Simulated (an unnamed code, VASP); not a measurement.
Ta: VASP beside the unnamed code

Contents of POSCAR:

```
Ta
1.0
    2.8879886106      0.0000000000      0.0000000000
   -1.4439943053      2.5010715026      0.0000000000
    0.0000000000      0.0000000000      5.1181138697
Ta
2
Direct
    0.6666666667      0.3333333333      0.7500000000
    0.3333333333      0.6666666667      0.2500000000
```

INCAR.step1

```
ALGO = Normal ; EDIFF = 1E-4
ENCUT = 520 ; GGA = PE
ISMEAR = 0 ; LASPH = True
LCHARG = False ; LREAL = False
LWAVE = True ; NBANDS = 18
NELM = 60 ; PREC = Accurate
SIGMA = 0.15
```

INCAR.step2

```
ALGO = Normal ; EDIFF = 1E-7
ENCUT = 520 ; ISIF = 2
ISMEAR = 0 ; ISTART = 1
LASPH = True ; LCHARG = True
LELF = True ; LMIXTAU = True
LREAL = False ; LVHAR = True
LWAVE = False ; METAGGA = R2SCAN
NBANDS = 18 ; NELM = 60
PREC = Accurate ; SIGMA = 0.15
```

Contents of KPOINTS:

```
k-points
0
Gamma
  24 24 12
```

Input for the unnamed code:

```yaml
crystal:
  lattice:
    - [2.8879886106, 0.0, 0.0]
    - [-1.4439943053, 2.5010715026, 0.0]
    - [0.0, 0.0, 5.1181138697]
  atoms:
    - { symbol: Ta, position: [0.6666666667, 0.3333333333, 0.75] }
    - { symbol: Ta, position: [0.3333333333, 0.6666666667, 0.25] }
basis:
  ecutwfc: 500
kpoints:
  mp_grid: { grid: [24, 24, 12] }
hamiltonian:
  xc: r2scan
scf:
  occupations: { method: gaussian, width: 0.15 }
output:
  forces: true
  stress: true
  eigenvalues: true
```

Alike in both runs: task single point; functional r2SCAN; k mesh 24 × 24 × 12; occupations gaussian, width 0.15 eV; no spin polarisation.

```csv
,VASP,unnamed code
version,VASP 6.6.1,unnamed code
potentials or method,"VASP PAW PBE potentials, release 64 (Ta_pv)","scalar-relativistic, plane waves, PAW"
plane-wave cutoff (eV),520,500
valence electrons in the cell,22,26
```

The unnamed code gave:

```
gap on the k mesh at the Fermi level (eV) : none
pressure (GPa)                            : 0.1
```

Task: What did VASP give for the same quantities?

Result: gap on the k mesh at the Fermi level (eV): none; pressure (GPa): 0.6.

VASP's potentials were made for PBE, not for r2SCAN. A gap of «none» marks a metal or a gap that the smearing closes. VASP's potentials hold 22 valence electrons a cell and the unnamed code's 26, so a difference there can come from the potentials and not from the codes.

Spin-orbit coupling is off throughout.

Cost of the runs:

|  | VASP | unnamed code |
| --- | --- | --- |
| wall time | not given | 45 s |
| run on | 1 core | 1 thread |
| processor | Intel Xeon 8259CL | Intel Xeon at 2.5 GHz (Skylake/Cascade Lake) |
| launch command | `mpirun -np 1 vasp_std > vasp.out` | `dft run input.yaml --threads 1 --pin off --max-ram 2560MiB --backend cpu --events-out ev --progress --plain --runs-dir out` |

Each run was timed once on a shared host, so it is rough. A time includes anything else that the run computed. The unnamed code was a development build. These times show the scale of the cost.
